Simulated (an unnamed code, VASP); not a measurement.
Two plane-wave programs on MgTiAl4O8

```
Ti Mg Al O
1.0
     0.00000    4.04030    4.04030
     4.04030    0.00000    4.04030
     4.04030    4.04030    0.00000
Ti Mg Al O
1 1 4 8
Direct
  0.00000 0.00000 0.00000
  0.25000 0.25000 0.25000
  0.62513 0.62513 0.62513
  0.12462 0.62513 0.62513
  0.62513 0.62513 0.12462
  0.62513 0.12462 0.62513
  0.38829 0.38829 0.38829
  0.42682 0.85773 0.85773
  0.38829 0.38829 0.83513
  0.85773 0.42682 0.85773
  0.83513 0.38829 0.38829
  0.85773 0.85773 0.85773
  0.38829 0.83513 0.38829
  0.85773 0.85773 0.42682
```

Alike in both runs: functional PBEsol; k mesh 4 × 4 × 4; occupations gaussian, width 0.05 eV; collinear spin; Hubbard terms Ti d U = 3.0 eV.

The unnamed code relaxed the structure, and its values are those at the end. VASP's run is a single point on that final structure, the one shown.

|  | VASP | unnamed code |
| --- | --- | --- |
| version | VASP 6.6.1 | unnamed code |
| potentials or method | VASP PAW PBE potentials, release 64 (Ti_sv, Mg, Al, O) | scalar-relativistic, plane waves, PAW |
| plane-wave cutoff (eV) | 600 | 420 |
| valence electrons in the cell | 74 | 82 |

The unnamed code gave:

| Property | Result |
| --- | --- |
| gap on the k mesh at the Fermi level (eV) | 0.68 |
| least direct gap on the mesh (eV) | 1.21 |
| pressure (GPa) | 9.8 |
| rms of the force components (eV/Å) | 0.004 |
| net moment per atom (μB) | 0.14 |
| size of the moment on the site where the two differ most (μB) | 1.26 |

Q: What did VASP give for the same quantities?

A: gap on the k mesh at the Fermi level (eV): 0.14; least direct gap on the mesh (eV): 0.61; pressure (GPa): 10.0; rms of the force components (eV/Å): 0.032; net moment per atom (μB): 0.14; size of the moment on the site where the two differ most (μB): 1.68.

VASP's potentials were made for PBE, not for PBEsol. Site moments also hang on the region over which each program counts them. The programs project onto different local orbitals, so the same U acts differently, and such runs can settle in different states. VASP's potentials hold 74 valence electrons a cell and the unnamed code's 82, so a difference there can come from the potentials and not from the codes. The unnamed code's warnings: stress scf threshold loose.

Run times:

|  | unnamed code | VASP |
| --- | --- | --- |
| wall time | 7.4 s | not given |
| run on | 8 threads | 1 core |
| processor | Intel Xeon 6975P-C (Granite Rapids) | virtual AMD Turin |
| launch command | `dft run input.yaml --threads 8 --pin off --max-ram 16384MiB --backend cpu --events-out ev --progress --plain --runs-dir out` | `mpirun -np 1 vasp_std > vasp.out` |

Each time is that of a single run on a host shared with other jobs, which can slow it. The unnamed code's time covers its whole relaxation, of 4 steps. The unnamed code was a development build. These times show the scale of the cost.
